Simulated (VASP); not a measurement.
Crystal: Zr3Si2F.

```xyz
6
Lattice="3.4925 0.0000 0.0000 0.0000 3.4925 0.0000 0.0000 0.0000 8.2200" Properties=species:S:1:pos:R:3 pbc="T T T"
Zr    0.0000    0.0000    2.4113
Zr    0.0000    0.0000    5.8088
Zr    1.7462    1.7462    0.0000
Si    1.7462    0.0000    1.1780
Si    0.0000    1.7462    7.0421
F     1.7462    1.7462    4.1100
```

The cell was generated, and may not be a known phase.

```yaml
Program: VASP 6.6.1
Task: relaxation of cell and atoms
Functional: PBE
Potentials_or_basis: VASP PAW PBE potentials, release 64 (Zr_sv, Si, F)
Cutoff: 600 eV
k_mesh: 6 × 6 × 2
Occupations: gaussian, width 0.1 eV
Spin: no spin polarisation
```

At the start: pressure 62.0 GPa; volume 16.71 Å³/atom.

Problem. Where does the relaxation end?

Solution. Over 35 steps the energy falls by 2021.3 meV/atom and the volume is 17.93 Å³/atom (+7.3 %); space group P-4m2 (No. 115, to 0.1 Å) before and after.

The path:
| step | energy change (eV) | largest force (eV/Å) | pressure (GPa) | volume (Å³) |
| --- | --- | --- | --- | --- |
| 1 | 0.0000 | 7.2363 | 61.96 | 100.26 |
| 2 | -4.8775 | 1.0334 | -13.26 | 226.31 |
| 3 | -8.8713 | 2.1034 | -1.54 | 158.03 |
| 4 | -8.8807 | 2.1263 | -0.84 | 156.21 |
| 5 | -8.8820 | 2.1423 | -0.32 | 154.93 |
| 6 | -9.2210 | 0.9838 | -1.05 | 155.17 |
| 7 | -9.3429 | 1.0638 | -1.45 | 155.37 |
| 8 | -9.5660 | 1.1819 | -0.58 | 149.85 |
| 9 | -10.0223 | 1.3346 | 2.69 | 133.44 |
| 10 | -10.3109 | 1.1081 | 17.87 | 101.65 |
| 11 | -10.2451 | 1.2408 | 5.12 | 123.13 |
| 12 | -10.4592 | 1.1441 | 9.70 | 112.28 |
| 13 | -10.4814 | 1.1506 | 13.20 | 106.94 |
| 14 | -10.5104 | 1.1196 | 13.23 | 106.59 |
| 15 | -10.5752 | 1.0265 | 13.38 | 105.53 |
| 16 | -10.5918 | 1.7997 | 14.10 | 103.37 |
| 17 | -10.6036 | 1.4505 | 13.80 | 104.10 |
| 18 | -10.6757 | 1.4442 | 13.00 | 104.58 |
| 19 | -10.8727 | 1.4360 | 10.67 | 106.02 |
| 20 | -11.1849 | 1.4364 | 6.42 | 108.92 |
| 21 | -11.5142 | 1.3837 | -0.72 | 114.84 |
| 22 | -11.5480 | 1.3439 | -3.25 | 117.36 |
| 23 | -11.6036 | 1.2353 | -3.15 | 116.82 |
| 24 | -11.7543 | 0.9232 | -2.80 | 115.19 |
| 25 | -11.9684 | 0.5902 | -1.62 | 111.90 |
| 26 | -12.0172 | 1.1424 | 2.67 | 105.19 |
| 27 | -12.0582 | 0.8895 | 0.70 | 107.86 |
| 28 | -12.1005 | 0.5065 | -0.27 | 107.88 |
| 29 | -12.1095 | 0.2664 | -0.86 | 107.89 |
| 30 | -12.1210 | 0.1318 | 0.21 | 106.94 |
| 31 | -12.1220 | 0.1269 | 0.69 | 106.53 |
| 32 | -12.1259 | 0.1119 | 0.37 | 107.02 |
| 33 | -12.1273 | 0.0935 | -0.11 | 107.71 |
| 34 | -12.1274 | 0.0971 | -0.03 | 107.58 |
| 35 | -12.1281 | 0.0315 | 0.00 | 107.60 |

Final structure:
```yaml
crystal:
  lattice:
    - [2.92574, 0.00000, 0.00000]
    - [0.00000, 2.92574, 0.00000]
    - [0.00000, 0.00000, 12.57069]
  atoms:
    - { symbol: Zr, position: [0.00000, 0.00000, 0.36327] }
    - { symbol: Zr, position: [0.00000, 0.00000, 0.63673] }
    - { symbol: Zr, position: [0.50000, 0.50000, 0.00000] }
    - { symbol: Si, position: [0.50000, 0.00000, 0.18583] }
    - { symbol: Si, position: [0.00000, 0.50000, 0.81417] }
    - { symbol: F, position: [0.50000, 0.50000, 0.50000] }
```

Caveat: the k points lie up to 0.36 Å⁻¹ apart in the final cell, too coarse for converged energies and pressures of a metal; a cell axis changed by over 15 % at a fixed basis, so the end point is rough; an odd number of electrons without spin polarisation forces a metal; a magnetic or distorted state may lie lower.

Time and hardware: the PBE cell relaxation behind this (6 atoms in its input) took 17 min on one MPI rank of Intel Xeon 6975P-C (Granite Rapids). Launch command: `mpirun -np 1 vasp_std > vasp.out`. The host was shared, so the time is rough.
